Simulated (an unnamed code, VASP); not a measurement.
**One calculation of Si, two programs**

INCAR

```
SYSTEM = Si
PREC     = Accurate       ! precision mode
ENCUT    = 520            ! plane-wave cutoff, eV
EDIFF    = 1E-6           ! SCF threshold, eV
ISMEAR   = 0              ! smearing method
SIGMA    = 0.05           ! smearing width, eV
LREAL    = .FALSE.        ! projectors in reciprocal space
LASPH    = .TRUE.         ! aspherical terms in the spheres
NELM     = 100            ! most SCF steps
ALGO     = Fast           ! electronic algorithm
ISIF     = 2              ! what is computed and relaxed
LWAVE    = .FALSE.        ! write WAVECAR
LCHARG   = .FALSE.        ! write CHGCAR
GGA      = PS             ! functional
NBANDS   = 36             ! bands
```

Contents of KPOINTS:

```
Automatic mesh
0
G
  6 9 3
  0 0 0
```

File POSCAR:

```
Si
1.0
    5.4328540087      0.0000000000      0.0000000000
    0.0000000000      2.7164270044     -2.7164270044
    0.6791067511      8.4888343886      7.8097276375
Si
12
Direct
    0.4687520833     -0.0312479167      0.2499833333
   -0.0520812500      0.4479187500      0.4166500000
    0.4270854167     -0.0729145833      0.5833166667
   -0.0937479167      0.4062520833      0.7499833333
    0.3854187500     -0.1145812500      0.9166500000
   -0.0104145833      0.4895854167      0.0833166667
    0.6979187500     -0.0520812500      0.4166500000
    0.1770854167      0.4270854167      0.5833166667
    0.6562520833     -0.0937479167      0.7499833333
    0.1354187500      0.3854187500      0.9166500000
    0.7395854167     -0.0104145833      0.0833166667
    0.2187520833      0.4687520833      0.2499833333
```

Input for the unnamed code:

```yaml
crystal:
  lattice:
    - [5.4328540087, 0.0, 0.0]
    - [0.0, 2.7164270044, -2.7164270044]
    - [0.6791067511, 8.4888343886, 7.8097276375]
  atoms:
    - { symbol: Si, position: [0.4687520833, -0.0312479167, 0.2499833333] }
    - { symbol: Si, position: [-0.05208125, 0.44791875, 0.41665] }
    - { symbol: Si, position: [0.4270854167, -0.0729145833, 0.5833166667] }
    - { symbol: Si, position: [-0.0937479167, 0.4062520833, 0.7499833333] }
    - { symbol: Si, position: [0.38541875, -0.11458125, 0.91665] }
    - { symbol: Si, position: [-0.0104145833, 0.4895854167, 0.0833166667] }
    - { symbol: Si, position: [0.69791875, -0.05208125, 0.41665] }
    - { symbol: Si, position: [0.1770854167, 0.4270854167, 0.5833166667] }
    - { symbol: Si, position: [0.6562520833, -0.0937479167, 0.7499833333] }
    - { symbol: Si, position: [0.13541875, 0.38541875, 0.91665] }
    - { symbol: Si, position: [0.7395854167, -0.0104145833, 0.0833166667] }
    - { symbol: Si, position: [0.2187520833, 0.4687520833, 0.2499833333] }
basis:
  ecutwfc: 420
kpoints:
  mp_grid: { grid: [6, 9, 3] }
hamiltonian:
  xc: pbesol
  pseudopotentials: { kind: paw, paw: { folder: soft_1 } }
scf:
  occupations: { method: gaussian, width: 0.05 }
output:
  forces: true
  stress: true
  eigenvalues: true
```

Alike in both runs: task single point; functional PBEsol; k mesh 6 × 9 × 3; occupations gaussian, width 0.05 eV; no spin polarisation.

|  | VASP | unnamed code |
| --- | --- | --- |
| version | VASP 6.6.1 | unnamed code |
| potentials or method | VASP PAW PBE potentials, release 64 (Si) | scalar-relativistic, plane waves, PAW |
| plane-wave cutoff (eV) | 520 | 420 |
| valence electrons in the cell | 48 | 48 |

```csv
,VASP,unnamed code,unnamed code less VASP
gap on the k mesh at the Fermi level (eV),none,none,-
pressure (GPa),1.1,1.0,-0.11
"traceless stress, the component that is largest in VASP (GPa)",-3.16,-3.15,+0.009
rms of the force components (eV/Å),0.916,0.915,-0.0008
```

VASP's potentials were made for PBE, not for PBEsol, and the unnamed code warns of the same on its side. Atom by atom the forces differ by 0.003 eV/Å (rms over components). A gap of «none» marks a metal or a gap that the smearing closes.

Cost of the runs:

- unnamed code: 45 s of wall time on 2 threads of an Arm Neoverse N1, started by `dft run input.yaml --threads 2 --pin off --max-ram 4096MiB --backend cpu --events-out ev --progress --plain --runs-dir out`.

Each run was timed once on a shared host, so it is rough. A time includes anything else that the run computed. The unnamed code was a development build. These times show the scale of the cost.
